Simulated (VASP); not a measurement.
Here is a VASP 6.6.1 calculation.

Contents of INCAR:

```
SYSTEM = I
AGGAC    = 1.0          
AGGAX    = 1.0          
ALDAC    = 0.0          
ALDAX    = 1.0          
ALGO     = Normal         ! electronic algorithm
EDIFF    = 1E-6           ! SCF threshold, eV
EDIFFG   = -0.01          ! ionic threshold
ENCUT    = 600            ! plane-wave cutoff, eV
GGA      = B5             ! functional
IBRION   = 2              ! ionic algorithm
ISIF     = 3              ! what is computed and relaxed
ISMEAR   = -1             ! smearing method
LASPH    = .True.         ! aspherical terms in the spheres
LCHARG   = .False.        ! write CHGCAR
LREAL    = .False.        ! projectors in reciprocal space
LWAVE    = .False.        ! write WAVECAR
NELM     = 60             ! most SCF steps
NSW      = 60             ! ionic steps
PREC     = Accurate       ! precision mode
SIGMA    = 0.05           ! smearing width, eV
```

File KPOINTS:

```
k-points
0
Gamma
  9 9 9
  0 0 0
```

The input POSCAR:

```
I
1.0
    0.0000000000      2.3656004428      3.9098401324
    2.1922454667      0.0000000000      3.9098401324
    2.1922454667      2.3656004428      0.0000000000
I
1
Direct
    0.0000000000      0.0000000000      0.0000000000
```

Potentials or basis: VASP PAW PBE potentials, release 64 (I).

Run with:

```bash
$ cat potpaw_PBE.64/I/POTCAR > POTCAR
$ mpirun -np 1 vasp_std > vasp.out
```

What does it give for the band gap on the k mesh?

Zero (an odd number of electrons rules out a gap without spin polarisation).

Estimate the space group after relaxing (to 0.1 Å).

I4/mmm (No. 139).

What does it give for the relaxed volume?

75.27 Å³/atom.

Final structure:
```yaml
crystal:
  lattice:
    - [0.00000, 2.35557, 6.75880]
    - [2.36376, 0.00000, 6.75880]
    - [2.36376, 2.35557, 0.00000]
  atoms:
    - { symbol: I, position: [0.00000, 0.00000, 0.00000] }
```

Caveat: the volume moved by over 15 % at a fixed basis, so the end points are rough; the PAW data sets were made with another functional, which shifts forces and pressure a little; spin-orbit coupling is left out, which moves the levels of the heavy elements; an odd number of electrons without spin polarisation forces a metal; a magnetic or distorted state may lie lower.

Timing: the BLYP cell relaxation behind this needed 31 min of wall time on one MPI rank of virtual AMD Turin. The host was shared, so the time is rough.
